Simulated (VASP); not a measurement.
Here is a VASP 6.6.1 calculation.

Contents of INCAR:

```
SYSTEM = Zn2Cd3S5
PREC = Accurate ; ENCUT = 520
EDIFF = 1E-6 ; ISMEAR = 0
SIGMA = 0.1 ; LREAL = .FALSE.
LASPH = .TRUE. ; NELM = 100
ALGO = Normal ; ISIF = 2
LWAVE = .FALSE. ; LCHARG = .FALSE.
GGA = PE ; NBANDS = 56
```

Contents of KPOINTS:

```
Automatic mesh
0
G
  4 4 4
  0 0 0
```

POSCAR

```
Zn2Cd3S5
1.0
    0.0000000000     -4.0348623678      0.0000000000
    4.0348623678      0.0000000000      0.0000000000
   -2.0174311839      2.0174311839     14.4589518545
Zn Cd S
2 3 5
Direct
    0.5981011859      0.5981011859      0.1962023717
    0.4018988141      0.4018988141      0.8037976283
    0.1962101252      0.1962101252      0.3924202504
    0.8037898748      0.8037898748      0.6075797496
    1.0000000000      1.0000000000      1.0000000000
    0.1421888724      0.6421888724      0.2843777447
    0.7500000000      0.2500000000      0.5000000000
    0.3578111276      0.8578111276      0.7156222553
    0.9459943019      0.4459943019      0.8919886038
    0.5540056981      0.0540056981      0.1080113962
```

Potentials or basis: VASP PAW PBE potentials, release 64 (Zn, Cd, S).

Run with:

```bash
$ cat potpaw_PBE.64/Zn/POTCAR potpaw_PBE.64/Cd/POTCAR potpaw_PBE.64/S/POTCAR > POTCAR
$ mpirun -np 1 vasp_std > vasp.out
```

(1) Estimate the pressure.

(2) What does it give for the band gap on the k mesh?

Answers

(1) 0.3 GPa.

(2) 1.28 eV.

The PBE single point behind this (10 atoms in its input) needed 2.6 min (wall time) on one MPI rank of Intel Xeon Platinum 8488C (Sapphire Rapids). The host was shared, so the time is rough.
